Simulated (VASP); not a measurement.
# ScAl3: single point with PBEsol

The system is ScAl3.

```xyz
4
Lattice="4.1508 0.0000 0.0000 0.0000 4.1508 0.0000 0.0000 0.0000 4.1508" Properties=species:S:1:pos:R:3 pbc="T T T"
Sc    0.0000    0.0000    0.0000
Al    2.0754    0.0000    2.0754
Al    0.0000    2.0754    2.0754
Al    2.0754    2.0754    0.0000
```

```
Program                : VASP 6.6.1
Task                   : single point
Functional             : PBEsol
Potentials or basis    : VASP PAW PBE potentials, release 64 (Sc_sv, Al)
Cutoff                 : 500 eV
k mesh                 : 10 × 10 × 10
Occupations            : gaussian, width 0.1 eV
Spin                   : no spin polarisation
Dipole correction      : no
Further INCAR settings : ALGO = Normal; EDIFF = 1e-06; NBANDS = 18
```

- Pressure: -4.7 GPa
- Band gap on the k mesh: zero (bands 10 and 11 overlap by 3.66 eV)

Levels at points of the mesh, in eV from the Fermi level:
| k point | band 6 | band 7 | band 8 | band 9 | band 10 | band 11 | band 12 | band 13 | band 14 | band 15 |
| --- | --- | --- | --- | --- | --- | --- | --- | --- | --- | --- |
| (0.00, 0.00, 0.00) | -2.58 | -2.58 | -1.78 | -1.78 | -1.78 | 1.22 | 1.26 | 1.26 | 1.26 | 4.42 |
| (0.50, 0.00, 0.00) | -7.17 | -1.65 | -1.65 | -1.40 | 0.62 | 0.94 | 0.94 | 1.34 | 1.57 | 2.04 |
| (0.50, 0.50, 0.00) | -5.55 | -5.55 | -4.26 | -0.51 | -0.51 | 1.19 | 1.30 | 1.96 | 2.37 | 3.27 |
| (0.50, 0.50, 0.50) | -4.72 | -4.72 | -4.32 | -2.90 | -2.90 | -2.90 | 0.80 | 2.47 | 2.47 | 3.81 |

It took 75 s on 1 thread of Intel(R) Xeon(R) Processor (Emerald Rapids) (shared host), peak memory 0.21 GiB.

Caveat: the cell stands under tension; the PAW data sets were made with another functional, which shifts forces and pressure a little.
